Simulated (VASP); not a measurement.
A run of VASP 6.6.1 is set up as follows.

Contents of INCAR:

```
SYSTEM = ThTe
PREC = Accurate
ENCUT = 500
EDIFF = 1E-7
ISMEAR = 0
SIGMA = 0.05
LREAL = .False.
LASPH = .True.
NELM = 200
ALGO = Normal
ISIF = 4
LWAVE = .False.
LCHARG = .False.
IBRION = 2
NSW = 60
EDIFFG = -0.01
GGA_COMPAT = .False.
NELMIN = 4
LMAXMIX = 6
```

File KPOINTS:

```
regular mesh
0
Gamma
  8 8 4
  0 0 0
```

File POSCAR:

```
ThTe
1.0
    3.8239513738      0.0000000000      0.0000000000
    0.0000000000      3.8239513738      0.0000000000
    0.0000000000      0.0000000000      9.7143297162
Th Te
2 2
Direct
    0.0000000000      0.5000000000      0.0000000000
    0.5000000000      0.0000000000      0.5000000000
    0.0000000000      0.0000000000      0.2500000000
    0.0000000000      0.0000000000      0.7500000000
```

Potentials or basis: VASP PAW LDA potentials, release 64 (Th, Te).

Run with:

```bash
$ cat potpaw_LDA.64/Th/POTCAR potpaw_LDA.64/Te/POTCAR > POTCAR
$ mpirun -np 1 vasp_std > vasp.out
```

Task: Estimate the band gap on the k mesh.

Result: Zero (bands 18 and 19 overlap by 1.24 eV).

Final structure:
```
CELL_PARAMETERS angstrom
3.82199 0.00000 0.00000
0.00000 3.82199 0.00000
0.00000 0.00000 9.72432
ATOMIC_POSITIONS crystal
Th 0.00000 0.50000 0.00000
Th 0.50000 0.00000 0.50000
Te 0.00000 0.00000 0.25000
Te 0.00000 0.00000 0.75000
```

Caveat: spin-orbit coupling is left out, which moves the levels of the heavy elements.

Run time: the LDA cell relaxation behind this (4 atoms in its input) took 5.9 min on one MPI rank of Intel Xeon 8259CL. The host was shared, so the time is rough.
